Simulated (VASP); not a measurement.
# Pd2Cl (R-3m) in VASP: single point with PBE

Aim: the single point of Pd2Cl with PBE.

Everything below comes from runs of VASP 6.6.1. Logs are shortened: lines on timing, memory, paths and dates and some standing lists are left out, and cuts for length are marked.

## 1. The cell of the first run

Symmetry: R-3m, No. 166, trigonal system. The conventional cell has a = 3.177 Å, b = 3.177 Å, c = 17.448 Å, α = 90.00°, β = 90.00°, γ = 120.00°. Pd (site symmetry 3m) has 3 Cl at 2.65 Å and 9 Pd at 2.70 to 3.18 Å within 3.5 Å. Cl (site symmetry -3m) has 6 Pd at 2.65 Å and 6 Cl at 3.18 Å within 3.5 Å.

## 2. Single point, PBE

Contents of INCAR:

```
SYSTEM = Pd2Cl
PREC = Accurate
ENCUT = 500
EDIFF = 1E-6
ISMEAR = 0
SIGMA = 0.1
LREAL = .False.
LASPH = .True.
NELM = 120
ALGO = Normal
ISIF = 2
LWAVE = .False.
LCHARG = .True.
GGA = PE
LELF = .True.
LVHAR = .True.
NBANDS = 20
GGA_COMPAT = .False.
```

Contents of KPOINTS:

```
regular mesh
0
Gamma
  6 6 6
  0 0 0
```

Contents of POSCAR:

```
Pd2Cl
1.0
    1.5883364658      0.9170264861      5.8159407128
   -1.5883364658      0.9170264861      5.8159407128
    0.0000000000     -1.8340529722      5.8159407128
Pd Cl
2 1
Direct
    0.7764783941      0.7764783941      0.7764783941
    0.2235216059      0.2235216059      0.2235216059
    0.0000000000      0.0000000000      0.0000000000
```

Potentials or basis: VASP PAW PBE potentials, release 64 (Pd, Cl).

Launch:

```sh
$ cat potpaw_PBE.64/Pd/POTCAR potpaw_PBE.64/Cl/POTCAR > POTCAR
$ mpirun -np 1 vasp_std > vasp.out
```

OUTCAR:

```text
SYSTEM = Pd2Cl
   PREC = Accurate
   ENCUT = 500
   EDIFF = 1E-6
   ISMEAR = 0
   LREAL = .False.
   LASPH = .True.
   NELM = 120
   ISIF = 2
   GGA = PE

 ion  position               nearest neighbor table
   1  0.776  0.776  0.776-   3 2.65   3 2.65   3 2.65   2 2.70   2 2.70   2 2.70
   2  0.224  0.224  0.224-   3 2.65   3 2.65   3 2.65   1 2.70   1 2.70   1 2.70
   3  0.000  0.000  0.000-   1 2.65   1 2.65   2 2.65   2 2.65   1 2.65   2 2.65

  LATTYP: Found a trigonal (rhomboedric) cell.
 ALAT       =     6.0982716141
 COS(alpha) =     0.8643244841

  Lattice vectors:

 A1 = (   1.5883364658,   0.9170264861,   5.8159407128)
 A2 = (  -1.5883364658,   0.9170264861,   5.8159407128)
 A3 = (   0.0000000000,  -1.8340529722,   5.8159407128)

Analysis of symmetry for initial positions (statically):
=====================================================================
 Subroutine PRICEL returns:
 Original cell was already a primitive cell.

 Routine SETGRP: Setting up the symmetry group for a
 trigonal (rhombohedral) supercell.

 Subroutine GETGRP returns: Found 12 space group operations
 (whereof 12 operations were pure point group operations)
 out of a pool of 12 trial point group operations.

The static configuration has the point symmetry D_3d.

Analysis of symmetry for dynamics (positions and initial velocities):
=====================================================================
 Subroutine PRICEL returns:
 Original cell was already a primitive cell.

 Routine SETGRP: Setting up the symmetry group for a
 trigonal (rhombohedral) supercell.

 Subroutine GETGRP returns: Found 12 space group operations
 (whereof 12 operations were pure point group operations)
 out of a pool of 12 trial point group operations.

The dynamic configuration has the point symmetry D_3d.

 Subroutine INISYM returns: Found 12 space group operations
 (whereof 12 operations are pure point group operations),
 and found     1 'primitive' translations

----------------------------------------------------------------------------------------

                                     Primitive cell

  volume of cell :      50.8271

  direct lattice vectors                    reciprocal lattice vectors
     1.588336466  0.917026486  5.815940713     0.314794762  0.181746841  0.057313743
    -1.588336466  0.917026486  5.815940713    -0.314794762  0.181746841  0.057313743
     0.000000000 -1.834052972  5.815940713     0.000000000 -0.363493681  0.057313743

  length of vectors
     6.098271614  6.098271614  6.098271614     0.367984404  0.367984404  0.367984404
[... 83 lines left out ...]
   EDIFF  = 0.1E-05   stopping-criterion for ELM
   LREAL  =      F    real-space projection
   EDIFFG = 0.1E-04   stopping-criterion for IOM
   NSW    =      0    number of steps for IOM
   IBRION =     -1    ionic relax: 0-MD 1-quasi-New 2-CG
   NFREE  =      0    steps in history (QN), initial steepest desc. (CG)
   ISIF   =      2    stress and relaxation
   ISYM   =      2    0-nonsym 1-usesym 2-fastsym
   POTIM  = 0.5000    time-step for ionic-motion
   TEBEG  =    0.0;   TEEND  =   0.0 temperature during run
   PSTRESS=    0.0 pullay stress
   NELECT =      27.0000    total number of electrons
   NUPDOWN=      -1.0000    fix difference up-down
   EMIN   =  10.00;   EMAX   =-10.00  energy-range for DOS
   EFERMI =   0.00;   METHOD = LEGACY
   ISMEAR =     0;   SIGMA  =   0.10  broadening in eV -4-tet -1-fermi 0-gaus
   EFERMI_NEDOS =   21; number of points for ismear=-14 and -15
   IALGO  =     38    algorithm
   IMIX   =      4    mixing-type and parameters
     AMIX     =   0.40;   BMIX     =  1.00
     AMIX_MAG =   1.60;   BMIX_MAG =  1.00
  volume/ion in A,a.u.               =      16.94       114.33
  Fermi-wavevector in a.u.,A,eV,Ry     =   1.325860  2.505511 23.917733  1.757904
  Thomas-Fermi vector in A             =   2.455289
   LORBIT       =      0    0 simple, 1 ext, 2 COOP (PROOUT), +10 PAW based schemes
   GGA     = PE    functional components
   LHFCALC =     F    Hartree Fock is set to
   AEXX    =    0.0000 exact exchange contribution
   IVDW    =     0    specifies the selected vdW correction
   LEPSILON=     F    determine dielectric tensor
   LRPA    =     F    only Hartree local field effects (RPA)
 non-spin polarized calculation
 Gauss-broadening in eV      SIGMA  =   0.10
  energy-cutoff  :      500.00
  volume of cell :       50.83
 maximum number of plane-waves:      1303
 NGX is ok and might be reduce to    48

 number of electron      27.0000000 magnetization

 Free energy of the ion-electron system (eV)
  ---------------------------------------------------
  ext. energy  EPLUGINS =         0.00000000
  ---------------------------------------------------
  free energy    TOTEN  =       -11.71480424 eV

  energy without entropy =      -11.68918128  energy(sigma->0) =      -11.70199276

 E-fermi :   7.2085     XC(G=0): -11.7067

 val. band max:        7.2043008726   @ k =   0.3333   0.1667   0.1667
 cond. band min:       7.2270163981   @ k =  -0.3333  -0.3333   0.1667
 fundamental gap:      0.0227155256
 Fermi energy:         7.2085318747

 k-point     1 :       0.0000    0.0000    0.0000
  band No.  band energies     occupation
      1      -9.6027      2.00000
      2       0.9025      2.00000
      3       3.1291      2.00000
      4       3.9493      2.00000
      5       3.9493      2.00000
      6       4.0947      2.00000
[... 541 lines left out ...]
     19      16.0067      0.00000
     20      16.8122      0.00000

 [... further k-points ...]

------------------------ aborting loop because EDIFF is reached ----------------------------------------

  FORCE on cell =-STRESS in cart. coord.  units (eV):
  Direction    XX          YY          ZZ          XY          YZ          ZX
  --------------------------------------------------------------------------------------
  -------------------------------------------------------------------------------------
  Total       -0.0572925     -0.0572925      0.0353639      0.0000000      0.0000000      0.0000000
  in kB       -1.8059788     -1.8059788      1.1147441      0.0000000      0.0000000      0.0000000
  external PRESSURE =      -0.8324045 kB  Pullay stress =       0.0000000 kB

 VOLUME and BASIS-vectors are now :
 -----------------------------------------------------------------------------
  energy-cutoff  :      500.00
  volume of cell :       50.83
      direct lattice vectors                 reciprocal lattice vectors
     1.588336466  0.917026486  5.815940713     0.314794762  0.181746841  0.057313743
    -1.588336466  0.917026486  5.815940713    -0.314794762  0.181746841  0.057313743
     0.000000000 -1.834052972  5.815940713     0.000000000 -0.363493681  0.057313743

 POSITION                                       TOTAL-FORCE (eV/Angst)
 -----------------------------------------------------------------------------------
      0.00000      0.00000     13.54786         0.000000      0.000000      0.014957
      0.00000      0.00000      3.89997         0.000000      0.000000     -0.014957
      0.00000      0.00000      0.00000         0.000000     -0.000000      0.000000
 -----------------------------------------------------------------------------------
    total drift:                               -0.000000     -0.000000      0.000000

  FREE ENERGIE OF THE ION-ELECTRON SYSTEM (eV)
  ---------------------------------------------------
  free  energy   TOTEN  =       -11.7148042427 eV

  energy  without entropy=      -11.6891812776  energy(sigma->0) =      -11.70199276
```

stdout:

```text
POSCAR found type information on POSCAR PdCl
 POSCAR found :  2 types and       3 ions
 scaLAPACK will be used
 LDA part: xc-table for (Slater+PW92), standard interpolation
 POSCAR, INCAR and KPOINTS ok, starting setup
 FFT: planning ... GRIDC
 FFT: planning ... GRID_SOFT
 FFT: planning ... GRID
 WAVECAR not read
 entering main loop
```

Run time: 89 s. Hardware: 1 thread of Intel Xeon (Emerald Rapids), shared host; peak memory 0.31 GiB.

Results:

```
Free energy            : -11.7148 eV
Pressure               : -0.1 GPa
Largest force          : 0.015 eV/Å
Band gap on the k mesh : zero (an odd number of electrons rules out a gap without spin polarisation)
```

Forces on the atoms (eV/Å):
```
Pd   0.000  0.000  0.015
Pd   0.000  0.000 -0.015
Cl   0.000  0.000  0.000
```

Caveat: the k points lie up to 0.39 Å⁻¹ apart, too coarse for converged energies and pressures of a metal.

The gap in the log of VASP goes by the Fermi energy; the results here count the filled bands.